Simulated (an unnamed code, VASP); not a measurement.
# WS2 in VASP and in the unnamed code

```
W S
1.0
     3.14578    0.00000    0.00000
    -1.57289    2.72432    0.00000
     0.00000    0.00000   16.95342
W S
1 2
Direct
  0.26976 0.66667 0.00000
  0.66667 0.33333 0.90758
  0.66667 0.33333 0.09242
```

Alike in both runs: task single point; functional PBEsol; k mesh 12 × 12 × 2; occupations gaussian, width 0.05 eV; no spin polarisation.

```csv
,VASP,unnamed code
version,VASP 6.6.1,unnamed code
potentials or method,"VASP PAW PBE potentials, release 64 (W_sv, S)","scalar-relativistic, plane waves, PAW"
plane-wave cutoff (eV),520,420
valence electrons in the cell,26,26
```

The unnamed code gave:

- gap on the k mesh at the Fermi level (eV): 1.72
- least direct gap on the mesh (eV): 1.89
- rms of the force components (eV/Å): 1.767

Question: What did VASP give for the same quantities?

Answer: gap on the k mesh at the Fermi level (eV): 1.72; least direct gap on the mesh (eV): 1.89; rms of the force components (eV/Å): 1.770.

VASP's potentials were made for PBE, not for PBEsol. Atom by atom the forces differ by 0.010 eV/Å (rms over components). The functional is the same, so the differences come from potentials, cutoffs and numerics. The unnamed code's warnings: xc potential rough in thin density.

Neither program's run includes spin-orbit coupling.

How long it took:

|  | VASP | unnamed code |
| --- | --- | --- |
| wall time | not given | 24 s |
| run on | 1 core | 2 threads |
| processor | AMD EPYC 7R13 (Zen 3) | Arm Neoverse V1 |
| launch command | `mpirun -np 1 vasp_std > vasp.out` | `dft run input.yaml --threads 2 --pin off --max-ram 5120MiB --backend cpu --events-out ev --progress --plain --runs-dir out` |

Each run was timed once on a host shared with other jobs, which can slow it. A time includes anything else that the run computed. The unnamed code was a development build. These times show the scale of the cost.
